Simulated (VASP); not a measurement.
A run of VASP 6.6.1 is set up as follows.

File INCAR:

```
  ALGO = Normal
  EDIFF = 1E-6
  ENCUT = 600
  GGA_COMPAT = F
  ISIF = 2
  ISMEAR = 0
  ISPIN = 2
  LASPH = T
  LCHARG = F
  LMAXMIX = 4
  LORBIT = 11
  LREAL = F
  LWAVE = F
  MAGMOM = 0.82 0.82 0 0 0 0
  NBANDS = 38
  NELM = 200
  PREC = Accurate
  SIGMA = 0.1
```

File KPOINTS:

```
k-points
0
Gamma
  4 4 8
```

Contents of POSCAR:

```
VO2
1.0
    4.5087853889      0.0000000000      0.0000000000
    0.0000000000      4.5087853889      0.0000000000
    0.0000000000      0.0000000000      2.7571400954
V O
2 4
Direct
    0.0000000000      0.0000000000      0.0000000000
    0.5000000000      0.5000000000      0.5000000000
    0.2975943663      0.2975943663      0.0000000000
    0.2024056337      0.7975943663      0.5000000000
    0.7024056337      0.7024056337      0.0000000000
    0.7975943663      0.2024056337      0.5000000000
```

Potentials or basis: VASP PAW LDA potentials, release 64 (V_sv, O).

The run is started by

```console
$ cat potpaw_LDA.64/V_sv/POTCAR potpaw_LDA.64/O/POTCAR > POTCAR
$ mpirun -np 1 vasp_std > vasp.out
```

(1) What does it give for the pressure?

(2) What does it give for the site moments?

(3) Predict the net moment.

Results:

(1) -0.5 GPa.

(2) V +0.30; O -0.01 μB.

(3) 0.63 μB per cell.

Caveat: a moment this small can come from the mesh or the smearing.

Time and hardware: the LDA single point behind this (6 atoms in its input) took 2.9 min on one MPI rank of Intel Xeon 6975P-C (Granite Rapids). The host was shared, so the time is rough.
